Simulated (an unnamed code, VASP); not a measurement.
InP3: VASP beside the unnamed code

```
CELL_PARAMETERS angstrom
3.74150 2.16016 3.36925
-3.74150 2.16016 3.36925
0.00000 -4.32031 3.36925
ATOMIC_POSITIONS crystal
In 0.27025 0.27025 0.27025
In 0.72975 0.72975 0.72975
P 0.79829 0.24470 0.79829
P 0.79829 0.79829 0.24470
P 0.24470 0.79829 0.79829
P 0.20171 0.75530 0.20171
P 0.75530 0.20171 0.20171
P 0.20171 0.20171 0.75530
```

Alike in both runs: functional r2SCAN; k mesh 6 × 6 × 6; occupations gaussian, width 0.1 eV; no spin polarisation.

The unnamed code relaxed the structure, and its values are those at the end. VASP's run is a single point on that final structure, the one shown.

|  | VASP | unnamed code |
| --- | --- | --- |
| version | VASP 6.6.1 | unnamed code |
| potentials or method | VASP PAW PBE potentials, release 64 (In_d, P) | scalar-relativistic, plane waves, PAW |
| plane-wave cutoff (eV) | 520 | 500 |
| valence electrons in the cell | 56 | 56 |

|  | VASP | unnamed code | unnamed code less VASP |
| --- | --- | --- | --- |
| gap on the k mesh at the Fermi level (eV) | none | none | - |
| pressure (GPa) | -0.4 | 0.0 | +0.36 |
| rms of the force components (eV/Å) | 0.052 | 0.002 | -0.0502 |

VASP's potentials were made for PBE, not for r2SCAN. A gap of «none» marks a metal or a gap that the smearing closes.

Run times:

- unnamed code: 24 s of wall time on 2 threads of an Intel Xeon 6975P-C (Granite Rapids), started by `dft run input.yaml --threads 2 --pin off --max-ram 5120MiB --backend cpu --events-out ev --progress --plain --runs-dir out`.

Each run was timed once on a shared host, so it is rough. The unnamed code's time covers its whole relaxation, of 4 steps. The unnamed code was a development build.
